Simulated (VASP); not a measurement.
# C (Fd-3m) in VASP: a series of runs, part 2 of 2

VASP 6.6.1.

### Step 3. Single point, LDA

INCAR

```
PREC = Accurate ; ENCUT = 600
EDIFF = 1E-6 ; ISMEAR = 0
SIGMA = 0.02 ; LREAL = F
LASPH = T ; NELM = 120
ALGO = Normal ; ISIF = 2
LWAVE = F ; LCHARG = F
GGA = CA ; NBANDS = 11
GGA_COMPAT = F
```

KPOINTS

```
regular mesh
0
Gamma
  12 12 12
```

POSCAR

```
C
1.0
    0.0000000000      1.7658687264      1.7658687264
    1.7658687264      0.0000000000      1.7658687264
    1.7658687264      1.7658687264      0.0000000000
C
2
Direct
    0.5000000000      0.5000000000      0.5000000000
    0.7500000000      0.7500000000      0.7500000000
```

Potentials or basis: VASP PAW LDA potentials, release 64 (C).

The run is started by

```console
cat potpaw_LDA.64/C/POTCAR > POTCAR
mpirun -np 1 vasp_std > vasp.out
```

OUTCAR:

```text
PREC = Accurate
   ENCUT = 600
   EDIFF = 1E-6
   ISMEAR = 0
   LREAL = F
   LASPH = T
   NELM = 120
   ISIF = 2
   GGA = CA

 ion  position               nearest neighbor table
   1  0.500  0.500  0.500-   2 1.53   2 1.53   2 1.53   2 1.53
   2  0.750  0.750  0.750-   1 1.53   1 1.53   1 1.53   1 1.53

  LATTYP: Found a face centered cubic cell.
 ALAT       =     3.5317374528

  Lattice vectors:

 A1 = (   0.0000000000,   1.7658687264,   1.7658687264)
 A2 = (   1.7658687264,   0.0000000000,   1.7658687264)
 A3 = (   1.7658687264,   1.7658687264,   0.0000000000)

Analysis of symmetry for initial positions (statically):
=====================================================================
 Subroutine PRICEL returns:
 Original cell was already a primitive cell.

 Routine SETGRP: Setting up the symmetry group for a
 face centered cubic supercell.

 Subroutine GETGRP returns: Found 48 space group operations
 (whereof 24 operations were pure point group operations)
 out of a pool of 48 trial point group operations.

The static configuration has the point symmetry T_d .
 The point group associated with its full space group is O_h .

Analysis of symmetry for dynamics (positions and initial velocities):
[... 174 lines left out ...]
      6      15.7858      0.00000
      7      15.7858      0.00000
      8      24.3973      0.00000
      9      29.5566      0.00000
     10      37.1246      0.00000
     11      37.1246      0.00000
[... 309 lines left out ...]
 k-point    24 :      -0.4167    0.1667    0.0000
  band No.  band energies     occupation
      1      -5.1620      2.00000
      2      -2.6247      2.00000
      3       4.6044      2.00000
      4       6.4791      2.00000
      5      17.7561      0.00000
      6      20.4974      0.00000
      7      21.8064      0.00000
      8      25.7573      0.00000
      9      29.6623      0.00000
     10      34.5512      0.00000
     11      34.9735      0.00000

 [... further k-points ...]

------------------------ aborting loop because EDIFF is reached ----------------------------------------

  FORCE on cell =-STRESS in cart. coord.  units (eV):
  Direction    XX          YY          ZZ          XY          YZ          ZX
  --------------------------------------------------------------------------------------
  -------------------------------------------------------------------------------------
  Total        0.0571780      0.0571780      0.0571780      0.0000000      0.0000000      0.0000000
  in kB        8.3183005      8.3183005      8.3183005      0.0000000      0.0000000      0.0000000
  external PRESSURE =       8.3183005 kB  Pullay stress =       0.0000000 kB

 VOLUME and BASIS-vectors are now :
 -----------------------------------------------------------------------------
  energy-cutoff  :      600.00
  volume of cell :       11.01
      direct lattice vectors                 reciprocal lattice vectors
     0.000000000  1.765868726  1.765868726    -0.283146755  0.283146755  0.283146755
     1.765868726  0.000000000  1.765868726     0.283146755 -0.283146755  0.283146755
     1.765868726  1.765868726  0.000000000     0.283146755  0.283146755 -0.283146755

 POSITION                                       TOTAL-FORCE (eV/Angst)
 -----------------------------------------------------------------------------------
      1.76587      1.76587      1.76587         0.000000      0.000000      0.000000
      2.64880      2.64880      2.64880        -0.000000     -0.000000     -0.000000
 -----------------------------------------------------------------------------------
    total drift:                                0.000000     -0.000000      0.000000

  FREE ENERGIE OF THE ION-ELECTRON SYSTEM (eV)
  ---------------------------------------------------
  free  energy   TOTEN  =       -20.2520720799 eV

  energy  without entropy=      -20.2520720799  energy(sigma->0) =      -20.25207208
```

stdout:

```text
POSCAR found type information on POSCAR C
 POSCAR found :  1 types and       2 ions
 scaLAPACK will be used
 LDA part: xc-table for (Slater(with rela. corr.)+CA(PZ))
 , standard interpolation
 POSCAR, INCAR and KPOINTS ok, starting setup
 FFT: planning ... GRIDC
 FFT: planning ... GRID_SOFT
 FFT: planning ... GRID
 WAVECAR not read
 entering main loop
```

Wall time 5 s (1 thread of Intel Xeon 8481C, shared host); peak memory 0.11 GiB.

What came out:

```yaml
Free_energy: -20.2521 eV
Pressure: 0.8 GPa
Band_gap_on_the_k_mesh: 4.20 eV (least direct gap 5.63 eV)
```

Levels at points of the mesh, in eV from the valence-band top:
| k point | band 1 | band 2 | band 3 | band 4 | band 5 | band 6 | band 7 | band 8 | band 9 |
| --- | --- | --- | --- | --- | --- | --- | --- | --- | --- |
| (0.00, 0.00, 0.00) | -21.72 | 0.00 | 0.00 | 0.00 | 5.63 | 5.63 | 5.63 | 14.24 | 19.40 |
| (0.50, 0.00, 0.00) | -15.70 | -13.69 | -2.87 | -2.87 | 8.51 | 8.51 | 9.42 | 15.67 | 21.95 |
| (0.50, 0.50, 0.00) | -12.82 | -12.82 | -6.47 | -6.47 | 4.77 | 4.77 | 17.08 | 17.08 | 23.48 |

### Step 4. Single point, LDA

This run uses another cell than the first one, of 5.67 Å³/atom.

INCAR

```
PREC = Accurate ; ENCUT = 600
EDIFF = 1E-6 ; ISMEAR = 0
SIGMA = 0.1 ; LREAL = False
LASPH = True ; NELM = 120
ALGO = Normal ; ISIF = 2
LWAVE = False ; LCHARG = True
LELF = True ; LVHAR = True
NBANDS = 11 ; GGA_COMPAT = False
```

KPOINTS

```
regular mesh
0
Gamma
  8 8 8
```

POSCAR

```
C
1.0
    0.0000000000      1.7833700000      1.7833700000
    1.7833700000      0.0000000000      1.7833700000
    1.7833700000      1.7833700000      0.0000000000
C
2
Direct
    0.5000000000      0.5000000000      0.5000000000
    0.7500000000      0.7500000000      0.7500000000
```

The run is started by

```console
cat potpaw_LDA.64/C/POTCAR > POTCAR
mpirun -np 1 vasp_std > vasp.out
```

Wall time 3.3 s (1 thread of Intel Xeon 8481C, shared host); peak memory 0.11 GiB.

The run converged. Its results:

* Free energy: -20.2407 eV
* Pressure: -12.4 GPa
* Band gap on the k mesh: 4.10 eV (least direct gap 5.54 eV)

Levels at points of the mesh, in eV from the valence-band top:
| k point | band 1 | band 2 | band 3 | band 4 | band 5 | band 6 | band 7 | band 8 |
| --- | --- | --- | --- | --- | --- | --- | --- | --- |
| (0.00, 0.00, 0.00) | -21.32 | 0.00 | 0.00 | 0.00 | 5.54 | 5.54 | 5.54 | 13.56 |
| (0.50, 0.00, 0.00) | -15.48 | -13.36 | -2.79 | -2.79 | 8.38 | 8.38 | 9.01 | 15.40 |
| (0.50, 0.50, 0.00) | -12.61 | -12.61 | -6.29 | -6.29 | 4.71 | 4.71 | 16.62 | 16.62 |

Caveat: the cell stands under tension. A hybrid or GW would open this gap; LDA tends to underestimate it.

### Step 5. The runs side by side

```csv
task,cell,k mesh,smearing,gap on the mesh (eV),pressure (GPa)
relaxation of cell and atoms,"relaxed from a = 2.498 Å, angles 60.0°, 2 atoms",12 × 12 × 12,gaussian 0.02 eV,4.19,0.0
single point,"a = 2.497 Å, angles 60.0°, 2 atoms",12 × 12 × 12,gaussian 0.02 eV,4.20,0.8
single point,"a = 2.522 Å, angles 60.0°, 2 atoms",8 × 8 × 8,gaussian 0.1 eV,4.10,-12.4
```

Alike in all rows: level LDA; potentials or basis VASP PAW LDA potentials, release 64 (C); no spin polarisation; cutoff (eV) 600.

Caveats: the cell stands under tension (at least some runs).

Absolute energies hang on the potentials; compare differences alone.
